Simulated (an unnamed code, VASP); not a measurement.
MnHg: VASP beside the unnamed code

```
Mn Hg
1.0
     3.32282    0.00000    0.00000
     0.00000    3.32282    0.00000
     0.00000    0.00000    3.32282
Mn Hg
1 1
Direct
  0.50000 0.50000 0.50000
  0.00000 0.00000 0.00000
```

Alike in both runs: functional PBE; k mesh 10 × 10 × 10; occupations fermi-dirac, width 0.05 eV; collinear spin.

The unnamed code relaxed the structure, and its values are those at the end. VASP's run is a single point on that final structure, the one shown.

```csv
,VASP,unnamed code
version,VASP 6.6.1,unnamed code
potentials or method,"VASP PAW PBE potentials, release 64 (Mn_pv, Hg), cutoff 520 eV","all-electron LAPW, scalar-relativistic"
```

|  | VASP | unnamed code | unnamed code less VASP |
| --- | --- | --- | --- |
| pressure (GPa) | 0.4 | 0.0 | -0.41 |
| net moment per atom (μB) | 1.96 | 1.96 | -0.001 |
| size of the moment on the site where the two differ most (μB) | 3.84 | 3.93 | +0.091 |

Site moments also hang on the region over which each program counts them. The unnamed code ran all-electron here, and VASP with PAW potentials.

Neither program's run includes spin-orbit coupling.

Cost of the runs:

- unnamed code: 160 s of wall time on 1 thread of an Arm Neoverse V1, started by `dft run input.yaml --threads 1 --pin off --max-ram 3072MiB --backend cpu --events-out ev --progress --plain --runs-dir out`.

Each time is that of a single run on a host shared with other jobs, which can slow it. The unnamed code's time covers its whole relaxation, of 4 steps. The unnamed code was a development build. These times show the scale of the cost.
